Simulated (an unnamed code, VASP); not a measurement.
One calculation of FeSi, two programs

```
Fe Si
1.0
     4.55070    0.00000    0.00000
     0.00000    4.55070    0.00000
     0.00000    0.00000    4.55070
Fe Si
4 4
Direct
  0.13652 0.13652 0.13652
  0.36348 0.86348 0.63652
  0.63652 0.36348 0.86348
  0.86348 0.63652 0.36348
  0.84240 0.84240 0.84240
  0.65760 0.15760 0.34240
  0.34240 0.65760 0.15760
  0.15760 0.34240 0.65760
```

Alike in both runs: task relaxation of cell and atoms; functional PBE; k mesh 8 × 8 × 8; no spin polarisation.

|  | VASP | unnamed code |
| --- | --- | --- |
| version | VASP 6.6.1 | unnamed code |
| potentials or method | VASP PAW PBE potentials, release 64 (Fe, Si) | scalar-relativistic, plane waves, PAW |
| plane-wave cutoff (eV) | 600 | 420 |
| occupations | gaussian, width 0.01 eV | fixed |
| valence electrons in the cell | 48 | 80 |

```tsv
	VASP	unnamed code	unnamed code less VASP
relaxed volume (Å³/atom)	11.00	11.00	-0.001
relaxed length of the cell vector where the two differ most in proportion (Å)	4.448	4.448	-0.0002
```

VASP's potentials hold 48 valence electrons a cell and the unnamed code's 80, so a difference there can come from the potentials and not from the codes.

How long it took:

- unnamed code: 32 s of wall time on 4 threads of an Intel Xeon Platinum 8175M (Skylake/Cascade Lake), started by `dft run input.yaml --threads 4 --pin off --max-ram 8192MiB --backend cpu --events-out ev --progress --plain --runs-dir out`.

Each run was timed once on a host shared with other jobs, which can slow it. The unnamed code's time covers its whole relaxation, of 8 steps. The unnamed code was a development build.
